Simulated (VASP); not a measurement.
BP:

```
CELL_PARAMETERS angstrom
0.00899 2.26597 2.26597
2.26597 0.00899 2.26597
2.26597 2.26597 0.00899
ATOMIC_POSITIONS crystal
B 0.00016 0.00016 0.00016
P 0.24984 0.24984 0.24984
```

This cell differs from its parent crystal: epitaxial 111 strain -0.5%.

Base run:

* Program: VASP 6.6.1
* Functional: r2SCAN
* Potentials or basis: VASP PAW PBE potentials, release 64 (B, P)
* Cutoff: 520 eV
* k mesh: 10 × 10 × 10
* Occupations: gaussian, width 0.01 eV
* Spin: no spin polarisation

Its results: band gap on the k mesh 1.41 eV (least direct gap 3.57 eV); pressure 1.0 GPa.

Problem. The run is repeated on the same cell with these changes: functional from r2SCAN to PBE; occupations from gaussian, width 0.01 eV to fermi-dirac, width 0.02 eV. What comes out?

Solution. Band gap on the k mesh 1.21 eV (least direct gap 3.33 eV); pressure 2.6 GPa.

Caveats: the PAW data sets were made with another functional, which shifts forces and pressure a little (at least some runs).

A k mesh can miss the band edges.

Wall times with 2 atoms in the input: PBE single point, 7.9 s; r2SCAN single point, 26 s. They ran on one MPI rank of Intel Xeon 6975P-C (Granite Rapids). Launch command: `mpirun -np 1 vasp_std > vasp.out`. This isn't a like-for-like benchmark. The hosts were shared with other jobs, which can slow a run.
